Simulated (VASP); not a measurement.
# CdF2 (Fm-3m) in VASP: a series of runs, part 2 of 2

VASP 6.6.1.

## 3. Single point, PBE-based global hybrid with 75 % exact exchange

Input file POSCAR:

```
CdF2
1.0
    0.0000000000      2.6825809990      2.6825809990
    2.6825809990      0.0000000000      2.6825809990
    2.6825809990      2.6825809990      0.0000000000
Cd F
1 2
Direct
    0.0000000000      0.0000000000      0.0000000000
    0.2500000000      0.2500000000      0.2500000000
    0.7500000000      0.7500000000      0.7500000000
```

Input file INCAR.step1:

```
SYSTEM = CdF2
ALGO = Normal
EDIFF = 1E-5
ENCUT = 520
GGA = PE
ISIF = 2
ISMEAR = 0
LASPH = .TRUE.
LCHARG = .FALSE.
LREAL = .FALSE.
LWAVE = .TRUE.
NBANDS = 20
NELM = 80
PREC = Accurate
SIGMA = 0.01
```

Input file INCAR.step2:

```
SYSTEM = CdF2
AEXX = 0.75
ALGO = Normal
EDIFF = 1E-7
ENCUT = 520
GGA = PE
ISIF = 2
ISMEAR = 0
ISTART = 1
LASPH = .TRUE.
LCHARG = .FALSE.
LHFCALC = .TRUE.
LREAL = .FALSE.
LWAVE = .FALSE.
NBANDS = 20
NELM = 80
PREC = Accurate
PRECFOCK = Normal
SIGMA = 0.01
```

Input file KPOINTS:

```
k-points
0
G
  4 4 4
  0 0 0
```

Potentials or basis: VASP PAW PBE potentials, release 64 (Cd, F).

Started as:

```bash
> cat potpaw_PBE.64/Cd/POTCAR potpaw_PBE.64/F/POTCAR > POTCAR
> cp INCAR.step1 INCAR
> mpirun -np 1 vasp_std > vasp.out
> cp INCAR.step2 INCAR
> mpirun -np 1 vasp_std > vasp.out
```

OUTCAR:

```text
SYSTEM = CdF2
   AEXX = 0.75
   EDIFF = 1E-7
   ENCUT = 520
   GGA = PE
   ISIF = 2
   ISMEAR = 0
   ISTART = 1
   LASPH = .TRUE.
   LHFCALC = .TRUE.
   LREAL = .FALSE.
   NELM = 80
   PREC = Accurate
   PRECFOCK = Normal

 ion  position               nearest neighbor table
   1  0.000  0.000  0.000-   3 2.32   3 2.32   3 2.32   2 2.32   3 2.32   2 2.32   2 2.32   2 2.32

   2  0.250  0.250  0.250-   1 2.32   1 2.32   1 2.32   1 2.32
   3  0.750  0.750  0.750-   1 2.32   1 2.32   1 2.32   1 2.32

  LATTYP: Found a face centered cubic cell.
 ALAT       =     5.3651619980

  Lattice vectors:

 A1 = (   0.0000000000,   2.6825809990,   2.6825809990)
 A2 = (   2.6825809990,   0.0000000000,   2.6825809990)
 A3 = (   2.6825809990,   2.6825809990,   0.0000000000)

Analysis of symmetry for initial positions (statically):
=====================================================================
 Subroutine PRICEL returns:
 Original cell was already a primitive cell.

 Routine SETGRP: Setting up the symmetry group for a
 face centered cubic supercell.

 Subroutine GETGRP returns: Found 48 space group operations
[... 155 lines left out ...]

  energy without entropy =      -24.25735199  energy(sigma->0) =      -24.25735199

 E-fermi :  -7.2407     XC(G=0):  -3.6254

 val. band max:       -7.3739658867   @ k =  -0.2500   0.5000   0.2500
 cond. band min:       4.7573852480   @ k =   0.0000   0.0000   0.0000
 fundamental gap:     12.1313511346
 Fermi energy:        -7.2407307739

 k-point     1 :       0.0000    0.0000    0.0000
  band No.  band energies     occupation
      1     -33.1601      2.00000
      2     -31.9187      2.00000
      3     -14.1424      2.00000
      4     -14.1424      2.00000
      5     -14.1424      2.00000
      6     -12.5586      2.00000
[... 173 lines left out ...]
     19      21.4331      0.00000
     20      23.8954      0.00000

------------------------ aborting loop because EDIFF is reached ----------------------------------------

  FORCE on cell =-STRESS in cart. coord.  units (eV):
  Direction    XX          YY          ZZ          XY          YZ          ZX
  --------------------------------------------------------------------------------------
  -------------------------------------------------------------------------------------
  Total       -0.6224875     -0.6224875     -0.6224875     -0.0000000     -0.0000000      0.0000000
  in kB      -25.8316841    -25.8316841    -25.8316841     -0.0000000     -0.0000000      0.0000000
  external PRESSURE =     -25.8316841 kB  Pullay stress =       0.0000000 kB

 VOLUME and BASIS-vectors are now :
 -----------------------------------------------------------------------------
  energy-cutoff  :      520.00
  volume of cell :       38.61
      direct lattice vectors                 reciprocal lattice vectors
     0.000000000  2.682580999  2.682580999    -0.186387662  0.186387662  0.186387662
     2.682580999  0.000000000  2.682580999     0.186387662 -0.186387662  0.186387662
     2.682580999  2.682580999  0.000000000     0.186387662  0.186387662 -0.186387662

 POSITION                                       TOTAL-FORCE (eV/Angst)
 -----------------------------------------------------------------------------------
      0.00000      0.00000      0.00000         0.000000      0.000000      0.000000
      1.34129      1.34129      1.34129         0.000000      0.000000      0.000000
      4.02387      4.02387      4.02387        -0.000000     -0.000000     -0.000000
 -----------------------------------------------------------------------------------
    total drift:                                0.000000      0.000000     -0.000000

  FREE ENERGIE OF THE ION-ELECTRON SYSTEM (eV)
  ---------------------------------------------------
  free  energy   TOTEN  =       -24.2573519875 eV

  energy  without entropy=      -24.2573519875  energy(sigma->0) =      -24.25735199
```

OUTCAR.step1:

```text
SYSTEM = CdF2
   EDIFF = 1E-5
   ENCUT = 520
   GGA = PE
   ISIF = 2
   ISMEAR = 0
[... 391 lines left out ...]
      0.00000      0.00000      0.00000         0.000000     -0.000000     -0.000000
      1.34129      1.34129      1.34129        -0.000000     -0.000000      0.000000
      4.02387      4.02387      4.02387         0.000000      0.000000     -0.000000
 -----------------------------------------------------------------------------------
    total drift:                                0.000000      0.000000      0.000000

  FREE ENERGIE OF THE ION-ELECTRON SYSTEM (eV)
  ---------------------------------------------------
  free  energy   TOTEN  =       -10.8358497501 eV

  energy  without entropy=      -10.8358497501  energy(sigma->0) =      -10.83584975
```

OSZICAR.step1:

```text
N       E                     dE             d eps       ncg     rms          rms(c)
DAV:   1     0.208039476959E+03    0.20804E+03   -0.15379E+04   320   0.132E+03
DAV:   2    -0.238707287650E+01   -0.21043E+03   -0.20345E+03   336   0.348E+02
DAV:   3    -0.124764926004E+02   -0.10089E+02   -0.10059E+02   360   0.824E+01
DAV:   4    -0.125267308032E+02   -0.50238E-01   -0.50233E-01   340   0.596E+00
DAV:   5    -0.125269119658E+02   -0.18116E-03   -0.18116E-03   356   0.320E-01    0.104E+01
DAV:   6    -0.108059474645E+02    0.17210E+01   -0.39186E+00   396   0.362E+01    0.761E+00
DAV:   7    -0.108495629032E+02   -0.43615E-01   -0.86289E-01   320   0.827E+00    0.435E+00
DAV:   8    -0.108431559621E+02    0.64069E-02   -0.12613E-01   328   0.339E+00    0.686E-01
DAV:   9    -0.108351684248E+02    0.79875E-02   -0.30981E-02   372   0.219E+00    0.853E-02
DAV:  10    -0.108357334010E+02   -0.56498E-03   -0.27717E-03   328   0.555E-01    0.116E-01
DAV:  11    -0.108358272198E+02   -0.93819E-04   -0.99101E-05   340   0.951E-02    0.360E-02
DAV:  12    -0.108358480952E+02   -0.20875E-04   -0.31571E-05   312   0.511E-02    0.180E-02
DAV:  13    -0.108358497501E+02   -0.16548E-05   -0.55348E-06   268   0.194E-02
   1 F= -.10835850E+02 E0= -.10835850E+02  d E =-.106705E-43
```

Run time: 7.3 min. Hardware: 1 thread of Intel Xeon 6975P-C (Granite Rapids), shared host; peak memory 0.17 GiB.

What came out:

| Quantity | Value |
| --- | --- |
| Free energy | -24.2574 eV |
| Pressure | -2.6 GPa |
| Band gap on the k mesh | 12.13 eV (least direct gap 12.81 eV) |

Caveat: the k points lie up to 0.51 Å⁻¹ apart; the PAW data sets were made with another functional, which shifts forces and pressure a little.
